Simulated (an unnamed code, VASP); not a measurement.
## One calculation of SbPt, two programs

```
CELL_PARAMETERS angstrom
0.00000 2.77466 2.77466
2.77466 0.00000 2.77466
2.77466 2.77466 0.00000
ATOMIC_POSITIONS crystal
Pt 0.50000 0.50000 0.50000
Sb 0.00000 0.00000 0.00000
```

Alike in both runs: task single point; functional PBE; k mesh 12 × 12 × 12; occupations gaussian, width 0.05 eV; no spin polarisation.

```csv
,VASP,unnamed code
version,VASP 6.6.1,unnamed code
potentials or method,"VASP PAW PBE potentials, release 64 (Pt, Sb)","scalar-relativistic, plane waves, PAW"
plane-wave cutoff (eV),500,420
valence electrons in the cell,15,33
```

The unnamed code gave:

| Property | Result |
| --- | --- |
| gap on the k mesh at the Fermi level (eV) | none |
| pressure (GPa) | 0.0 |

**Question.** What did VASP give for the same quantities?

**Answer.** gap on the k mesh at the Fermi level (eV): none; pressure (GPa): -0.3.

A gap of «none» marks a metal or a gap that the smearing closes. The functional is the same, so the differences come from potentials, cutoffs and numerics. VASP's potentials hold 15 valence electrons a cell and the unnamed code's 33, so a difference there can come from the potentials and not from the codes.

Spin-orbit coupling is off throughout.

Cost of the runs:

- unnamed code: 1.4 s of wall time on 2 threads of an Arm Neoverse V2, started by `dft run input.yaml --threads 2 --pin off --max-ram 2662MiB --backend cpu --events-out ev --progress --plain --runs-dir out`.

Each run was timed once on a shared host, so it is rough. A time includes anything else that the run computed. The unnamed code was a development build.
